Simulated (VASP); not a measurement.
## AlN: single point with PBE+D3(BJ)

The system is AlN, a slab with vacuum.

```
CELL_PARAMETERS angstrom
3.12108 0.00000 0.00000
-1.56054 2.70294 0.00000
0.00000 0.00000 17.50000
ATOMIC_POSITIONS crystal
Al 0.33333 0.66667 0.25714
Al 0.11111 0.88889 0.50286
N 0.66667 0.33333 0.25714
N 0.77778 0.22222 0.50286
```

This cell differs from its parent crystal: layers slid over each other.

- Program: VASP 6.6.1
- Task: single point
- Functional: PBE
- Dispersion: D3(BJ)
- Potentials or basis: VASP PAW PBE potentials, release 64 (Al, N)
- Cutoff: 520 eV
- k mesh: 9 × 9 × 1
- Occupations: gaussian, width 0.05 eV
- Spin: no spin polarisation

```
Largest force              : 0.074 eV/Å
Band gap on the k mesh     : 2.45 eV (least direct gap 3.24 eV)
Dispersion energy per atom : -0.118 eV
```

Forces in eV/Å, atoms in the order of the input:
```
Al   0.005 -0.003  0.073
Al  -0.005  0.003 -0.073
N   -0.010  0.006 -0.005
N    0.010 -0.006  0.005
```

Levels at points of the mesh, in eV from the valence-band top:
| k point | band 4 | band 5 | band 6 | band 7 | band 8 | band 9 | band 10 | band 11 | band 12 | band 13 |
| --- | --- | --- | --- | --- | --- | --- | --- | --- | --- | --- |
| (0.00, 0.00, 0.00) | -2.08 | -0.79 | -0.79 | -0.79 | -0.79 | 2.45 | 3.59 | 4.89 | 5.82 | 6.20 |

Wall time 3.1 min on 1 thread of Intel Xeon 8481C, on a shared host, peak memory 0.28 GiB.

Caveat: the cell differs from its parent crystal (layers slid over each other).
